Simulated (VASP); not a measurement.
# Br (P6/mmm) in VASP: single point with LDA

Aim: the single point of Br with LDA.

Program: VASP 6.6.1. These are calculated values, not measurements. Logs are shortened: lines on timing, memory, paths and dates and some standing lists are left out, and cuts for length are marked.

### Step 1. The cell of the first run

Symmetry: P6/mmm, No. 191, hexagonal system. The conventional cell has a = 3.688 Å, b = 3.688 Å, c = 2.533 Å, α = 90.00°, β = 90.00°, γ = 120.00°. Br (site symmetry 6/mmm) has 2 Br at 2.53 Å within 3.3 Å.

### Step 2. Single point, LDA

File INCAR:

```
PREC = Accurate
ENCUT = 500
EDIFF = 1E-6
ISMEAR = -1
SIGMA = 0.05
LREAL = F
LASPH = T
NELM = 120
ALGO = Normal
ISIF = 2
LWAVE = F
LCHARG = T
GGA = CA
LELF = T
LVHAR = T
NBANDS = 10
GGA_COMPAT = F
```

File KPOINTS:

```
regular mesh
0
Gamma
  14 14 13
```

File POSCAR:

```
Br
1.0
    3.6875371745      0.0000000000      0.0000000000
   -1.8437685873      3.1935008705      0.0000000000
    0.0000000000      0.0000000000      2.5329950693
Br
1
Direct
    0.0000000000      0.0000000000      0.0000000000
```

Potentials or basis: VASP PAW LDA potentials, release 64 (Br).

Started as:

```bash
$ cat potpaw_LDA.64/Br/POTCAR > POTCAR
$ mpirun -np 1 vasp_std > vasp.out
```

OUTCAR:

```text
PREC = Accurate
   ENCUT = 500
   EDIFF = 1E-6
   ISMEAR = -1
   LREAL = F
   LASPH = T
   NELM = 120
   ISIF = 2
   GGA = CA

 ion  position               nearest neighbor table
   1  0.000  0.000  0.000-

  LATTYP: Found a hexagonal cell.
 ALAT       =     3.6875371745
 C/A-ratio  =     0.6869069922

  Lattice vectors:

 A1 = (   3.6875371745,   0.0000000000,   0.0000000000)
 A2 = (  -1.8437685873,   3.1935008705,   0.0000000000)
 A3 = (   0.0000000000,   0.0000000000,   2.5329950693)

Analysis of symmetry for initial positions (statically):
=====================================================================
 Subroutine PRICEL returns:
 Original cell was already a primitive cell.

 Routine SETGRP: Setting up the symmetry group for a
 hexagonal supercell.

 Subroutine GETGRP returns: Found 24 space group operations
 (whereof 24 operations were pure point group operations)
 out of a pool of 24 trial point group operations.

The static configuration has the point symmetry D_6h.

Analysis of symmetry for dynamics (positions and initial velocities):
=====================================================================
 Subroutine PRICEL returns:
 Original cell was already a primitive cell.

 Routine SETGRP: Setting up the symmetry group for a
 hexagonal supercell.

 Subroutine GETGRP returns: Found 24 space group operations
 (whereof 24 operations were pure point group operations)
 out of a pool of 24 trial point group operations.

The dynamic configuration has the point symmetry D_6h.

 Subroutine INISYM returns: Found 24 space group operations
 (whereof 24 operations are pure point group operations),
 and found     1 'primitive' translations

----------------------------------------------------------------------------------------

                                     Primitive cell

  volume of cell :      29.8289

  direct lattice vectors                    reciprocal lattice vectors
     3.687537175  0.000000000  0.000000000     0.271183707  0.156567986  0.000000000
    -1.843768587  3.193500870  0.000000000     0.000000000  0.313135972  0.000000000
     0.000000000  0.000000000  2.532995069     0.000000000  0.000000000  0.394789556

  length of vectors
     3.687537175  3.687537175  2.532995069     0.313135972  0.313135972  0.394789556

  position of ions in fractional coordinates (direct lattice)
     0.000000000  0.000000000  0.000000000

  ion indices of the primitive-cell ions
   primitive index   ion index
                 1           1

----------------------------------------------------------------------------------------

 KPOINTS: regular mesh

Automatic generation of k-mesh.
 Grid dimensions read from file:
 generate k-points for:   14   14   13

 Generating k-lattice:

  Cartesian coordinates                     Fractional coordinates (reciprocal lattice)
     0.019370265  0.011183428  0.000000000     0.071428571  0.000000000  0.000000000
     0.000000000  0.022366855  0.000000000     0.000000000  0.071428571  0.000000000
     0.000000000  0.000000000  0.030368427     0.000000000  0.000000000  0.076923077

  Length of vectors
     0.022366855  0.022366855  0.030368427

  Shift w.r.t. Gamma in fractional coordinates (k-lattice)
     0.000000000  0.000000000  0.000000000

 Subroutine IBZKPT returns following result:
 ===========================================

 Found    168 irreducible k-points:

 Following reciprocal coordinates:
            Coordinates               Weight
  0.000000  0.000000  0.000000      1.000000
  0.071429  0.000000  0.000000      6.000000
  0.142857  0.000000  0.000000      6.000000
  0.214286  0.000000  0.000000      6.000000
  0.285714  0.000000  0.000000      6.000000
  0.357143  0.000000  0.000000      6.000000
[... 16 lines left out ...]
  0.285714  0.285714  0.000000      6.000000
  0.357143  0.285714  0.000000      6.000000
 [... further k-points ...]
   k-points           NKPTS =    168   k-points in BZ     NKDIM =    168   number of bands    NBANDS=     10
   number of dos      NEDOS =    301   number of ions     NIONS =      1
   total plane-waves  NPLWV =  14112
   dimension x,y,z NGX =    28 NGY =   28 NGZ =   18
   dimension x,y,z NGXF=    56 NGYF=   56 NGZF=   36
   ions per type =               1
   NGX,Y,Z   is equivalent  to a cutoff of  12.62, 12.62, 11.81 a.u.
   NGXF,Y,Z  is equivalent  to a cutoff of  25.25, 25.25, 23.63 a.u.
 SYSTEM =  unknown system
   PREC   = accura    normal or accurate (medium, high low for compatibility)
   ISTART =      0    job   : 0-new  1-cont  2-samecut
   ICHARG =      2    charge: 1-file 2-atom 10-const
   ISPIN  =      1    spin polarized calculation?
   LNONCOLLINEAR =      F non collinear calculations
   LSORBIT =      F    spin-orbit coupling
   LASPH  =      T    aspherical Exc in radial PAW
   ENCUT  =  500.0 eV  36.75 Ry    6.06 a.u.   6.72  6.72  4.62*2*pi/ulx,y,z
   NELM   =    120;   NELMIN=  2; NELMDL= -5     # of ELM steps
   EDIFF  = 0.1E-05   stopping-criterion for ELM
   LREAL  =      F    real-space projection
   EDIFFG = 0.1E-04   stopping-criterion for IOM
   NSW    =      0    number of steps for IOM
   IBRION =     -1    ionic relax: 0-MD 1-quasi-New 2-CG
   NFREE  =      0    steps in history (QN), initial steepest desc. (CG)
   ISIF   =      2    stress and relaxation
   ISYM   =      2    0-nonsym 1-usesym 2-fastsym
   POTIM  = 0.5000    time-step for ionic-motion
   TEBEG  =    0.0;   TEEND  =   0.0 temperature during run
   PSTRESS=    0.0 pullay stress
   NELECT =       7.0000    total number of electrons
   NUPDOWN=      -1.0000    fix difference up-down
   EMIN   =  10.00;   EMAX   =-10.00  energy-range for DOS
   EFERMI =   0.00;   METHOD = LEGACY
   ISMEAR =    -1;   SIGMA  =   0.05  broadening in eV -4-tet -1-fermi 0-gaus
   EFERMI_NEDOS =   21; number of points for ismear=-14 and -15
   IALGO  =     38    algorithm
   IMIX   =      4    mixing-type and parameters
     AMIX     =   0.40;   BMIX     =  1.00
     AMIX_MAG =   1.60;   BMIX_MAG =  1.00
  volume/ion in A,a.u.               =      29.83       201.30
  Fermi-wavevector in a.u.,A,eV,Ry     =   1.009783  1.908214 13.873352  1.019663
  Thomas-Fermi vector in A             =   2.142733
   LORBIT       =      0    0 simple, 1 ext, 2 COOP (PROOUT), +10 PAW based schemes
   GGA     = CA    functional components
   LHFCALC =     F    Hartree Fock is set to
   AEXX    =    0.0000 exact exchange contribution
   IVDW    =     0    specifies the selected vdW correction
   LEPSILON=     F    determine dielectric tensor
   LRPA    =     F    only Hartree local field effects (RPA)
 non-spin polarized calculation
  energy-cutoff  :      500.00
  volume of cell :       29.83
 maximum number of plane-waves:       771
 NGX is ok and might be reduce to    28

 number of electron       7.0000001 magnetization

 Free energy of the ion-electron system (eV)
  ---------------------------------------------------
  ext. energy  EPLUGINS =         0.00000000
  ---------------------------------------------------
  free energy    TOTEN  =        -2.06027579 eV

  energy without entropy =       -2.05441199  energy(sigma->0) =       -2.05734389

 E-fermi :   0.8557     XC(G=0):  -8.9064

 val. band max:        0.8416548921   @ k =   0.1429   0.0714   0.3846
 cond. band min:       0.8567944567   @ k =   0.3571   0.0714   0.4615
 fundamental gap:      0.0151395646
 Fermi energy:         0.8557002609

 k-point     1 :       0.0000    0.0000    0.0000
  band No.  band energies     occupation
      1     -15.3523      2.00000
      2      -0.8458      2.00000
      3      -0.8458      2.00000
      4       4.8135      0.00000
      5       5.7357      0.00000
      6      10.9427      0.00000
      7      10.9427      0.00000
      8      13.4007      0.00000
      9      14.5704      0.00000
     10      24.0121      0.00000

 k-point     2 :       0.0714    0.0000    0.0000
  band No.  band energies     occupation
      1     -15.3332      2.00000
      2      -1.0437      2.00000
      3      -0.8806      2.00000
      4       4.8237      0.00000
      5       6.0027      0.00000
      6      10.5983      0.00000
      7      11.1103      0.00000
      8      13.4325      0.00000
      9      15.1625      0.00000
     10      23.7059      0.00000

 k-point     3 :       0.1429    0.0000    0.0000
  band No.  band energies     occupation
      1     -15.2789      2.00000
      2      -1.5380      2.00000
      3      -0.9755      2.00000
      4       4.8525      0.00000
      5       6.6594      0.00000
      6      10.0051      0.00000
      7      11.6029      0.00000
      8      13.5237      0.00000
      9      16.5423      0.00000
     10      23.0417      0.00000

 k-point     4 :       0.2143    0.0000    0.0000
  band No.  band energies     occupation
      1     -15.1983      2.00000
      2      -2.1477      2.00000
      3      -1.1066      2.00000
      4       4.8945      0.00000
      5       7.2941      0.00000
      6       9.7738      0.00000
      7      12.3932      0.00000
      8      13.6613      0.00000
      9      18.3197      0.00000
     10      22.3456      0.00000
[... 222 lines left out ...]
 k-point    22 :       0.3571    0.2143    0.0000
  band No.  band energies     occupation
      1     -14.9028      2.00000
      2      -3.3005      2.00000
      3      -2.2865      2.00000
      4       5.0430      0.00000
      5       8.8535      0.00000
      6      11.4398      0.00000
      7      13.9242      0.00000
      8      16.1206      0.00000
      9      18.8554      0.00000
     10      21.2457      0.00000

 k-point    23 :       0.2857    0.2857    0.0000
  band No.  band energies     occupation
      1     -14.8980      2.00000
      2      -3.1634      2.00000
      3      -2.4996      2.00000
      4       5.0453      0.00000
      5       9.7004      0.00000
      6      10.5977      0.00000
      7      13.8944      0.00000
      8      15.9137      0.00000
      9      19.0630      0.00000
     10      21.4671      0.00000

 k-point    24 :       0.3571    0.2857    0.0000
  band No.  band energies     occupation
      1     -14.8841      2.00000
      2      -3.0841      2.00000
      3      -2.6927      2.00000
      4       5.0522      0.00000
      5       9.8883      0.00000
      6      10.8847      0.00000
      7      13.6895      0.00000
      8      15.4983      0.00000
      9      19.9219      0.00000
     10      20.9247      0.00000

 [... further k-points ...]

------------------------ aborting loop because EDIFF is reached ----------------------------------------

  FORCE on cell =-STRESS in cart. coord.  units (eV):
  Direction    XX          YY          ZZ          XY          YZ          ZX
  --------------------------------------------------------------------------------------
  -------------------------------------------------------------------------------------
  Total       -0.1594645     -0.1594645     -0.1393998      0.0000000      0.0000000      0.0000000
  in kB       -8.5651888     -8.5651888     -7.4874685      0.0000000      0.0000000      0.0000000
  external PRESSURE =      -8.2059487 kB  Pullay stress =       0.0000000 kB

 VOLUME and BASIS-vectors are now :
 -----------------------------------------------------------------------------
  energy-cutoff  :      500.00
  volume of cell :       29.83
      direct lattice vectors                 reciprocal lattice vectors
     3.687537175  0.000000000  0.000000000     0.271183707  0.156567986  0.000000000
    -1.843768587  3.193500870  0.000000000     0.000000000  0.313135972  0.000000000
     0.000000000  0.000000000  2.532995069     0.000000000  0.000000000  0.394789556

 POSITION                                       TOTAL-FORCE (eV/Angst)
 -----------------------------------------------------------------------------------
      0.00000      0.00000      0.00000         0.000000      0.000000      0.000000
 -----------------------------------------------------------------------------------
    total drift:                               -0.000000     -0.000000      0.000000

  FREE ENERGIE OF THE ION-ELECTRON SYSTEM (eV)
  ---------------------------------------------------
  free  energy   TOTEN  =        -2.0602757880 eV

  energy  without entropy=       -2.0544119942  energy(sigma->0) =       -2.05734389
```

Run time: 23 s. Hardware: 1 thread of Intel Xeon 8481C, shared host; peak memory 0.16 GiB.

What came out:

| Item | Value |
| --- | --- |
| Free energy | -2.0603 eV |
| Pressure | -0.8 GPa |
| Band gap on the k mesh | zero (an odd number of electrons rules out a gap without spin polarisation) |

Levels at points of the mesh, in eV from the Fermi level:
```csv
k point,band 1,band 2,band 3,band 4,band 5,band 6
"(0.00, 0.00, 0.00)",-16.21,-1.70,-1.70,3.96,4.88,10.09
"(0.50, 0.00, 0.00)",-15.79,-4.47,-2.33,4.17,6.08,12.37
```

Caveat: an odd number of electrons without spin polarisation forces a metal; a magnetic or distorted state may lie lower.
